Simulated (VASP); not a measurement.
Write the native input for VASP 6.6.1 that does the following.

* Task: single point
* Functional: PBE
* Potentials or basis: VASP PAW PBE potentials, release 64 (Sc_sv, In_d, Sb)
* Cutoff: 500 eV
* k mesh: 4 × 4 × 3
* Occupations: gaussian, width 0.2 eV
* Spin: no spin polarisation
* Dipole correction: no
* Further INCAR settings: ALGO = Normal; EDIFF = 1e-06; NBANDS = 35

The structure of ScIn2Sb3 lies in POSCAR:

```
ScIn2Sb3
1.0
    5.5417090486     -0.0000000029      0.0000000000
   -2.7708545217      4.7992608179      0.0000000000
    0.0000000000      0.0000000000      6.1008485367
Sc In Sb
1 2 3
Direct
    0.0000000000      0.0000000000      0.9549018855
    0.3333333333      0.6666666667      0.5328709122
    0.6666666667      0.3333333333      0.5328709122
    0.3333333333      0.6666666667      0.0224437017
    0.6666666667      0.3333333333      0.0224437017
    0.0000000000      0.0000000000      0.4569989567
```

The cell was generated, and may not be a known phase.

These files were run (other wordings do the same):

INCAR

```
SYSTEM = ScIn2Sb3
  PREC = Accurate
  ENCUT = 500
  EDIFF = 1E-6
  ISMEAR = 0
  SIGMA = 0.2
  LREAL = .False.
  LASPH = .True.
  NELM = 120
  ALGO = Normal
  ISIF = 2
  LWAVE = .False.
  LCHARG = .False.
  GGA = PE
  NBANDS = 35
  GGA_COMPAT = .False.
```

KPOINTS

```
regular mesh
0
Gamma
  4 4 3
  0 0 0
```

Potentials or basis: VASP PAW PBE potentials, release 64 (Sc_sv, In_d, Sb).

The run is started by

```bash
$ cat potpaw_PBE.64/Sc_sv/POTCAR potpaw_PBE.64/In_d/POTCAR potpaw_PBE.64/Sb/POTCAR > POTCAR
$ mpirun -np 1 vasp_std > vasp.out
```

Results of the run:

The pressure is -0.1 GPa and the largest force is 0.065 eV/Å. The band gap on the k mesh is zero (bands 26 and 27 overlap by 0.75 eV).

Caveat: spin-orbit coupling is left out, which moves the levels of the heavy elements.

It took 58 s on 1 thread of Intel(R) Xeon(R) Processor (Emerald Rapids), on a shared host, peak memory 0.27 GiB.
